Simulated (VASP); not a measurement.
Set up this calculation in VASP 6.6.1, as the native input.

- Task: single point
- Functional: PBE
- Potentials or basis: VASP PAW PBE potentials, release 64 (Re, Hg)
- Cutoff: 600 eV
- k mesh: 6 × 6 × 6
- Occupations: gaussian, width 0.1 eV
- Spin: collinear spin
- Starting moments: [1.0, 0.0] μB
- Dipole correction: no
- Further INCAR settings: ALGO = Normal; EDIFF = 1e-06; NBANDS = 20

The structure of ReHg lies in POSCAR:

```
ReHg
1.0
    3.2535866180      0.0000000000      0.0000000000
    0.0000000000      3.2535866180      0.0000000000
    0.0000000000      0.0000000000      3.2535866180
Re Hg
1 1
Direct
    0.5000000000      0.5000000000      0.5000000000
    0.0000000000      0.0000000000      0.0000000000
```

The cell was generated, and may not be a known phase.

These files were run (other wordings do the same):

INCAR

```
SYSTEM = ReHg
PREC = Accurate ; ENCUT = 600
EDIFF = 1E-6 ; ISMEAR = 0
SIGMA = 0.1 ; LREAL = .FALSE.
LASPH = .TRUE. ; NELM = 200
ALGO = Normal ; ISIF = 2
LWAVE = .FALSE. ; LCHARG = .TRUE.
ISPIN = 2 ; MAGMOM = 1 0
LORBIT = 11 ; LMAXMIX = 4
GGA = PE ; LELF = .TRUE.
LVHAR = .TRUE. ; NBANDS = 20
GGA_COMPAT = .FALSE.
```

KPOINTS

```
Automatic mesh
0
G
  6 6 6
  0 0 0
```

Potentials or basis: VASP PAW PBE potentials, release 64 (Re, Hg).

Run with:

```bash
$ cat potpaw_PBE.64/Re/POTCAR potpaw_PBE.64/Hg/POTCAR > POTCAR
$ mpirun -np 1 vasp_std > vasp.out
```

It gave:

The pressure is 1.3 GPa. The net moment is 0.00 μB per cell and the valence electrons inside the program's atomic spheres are Re 5.60; Hg 10.73.

Run time: 59 s on 1 thread of Intel Xeon 8481C (shared host), peak memory 0.19 GiB.
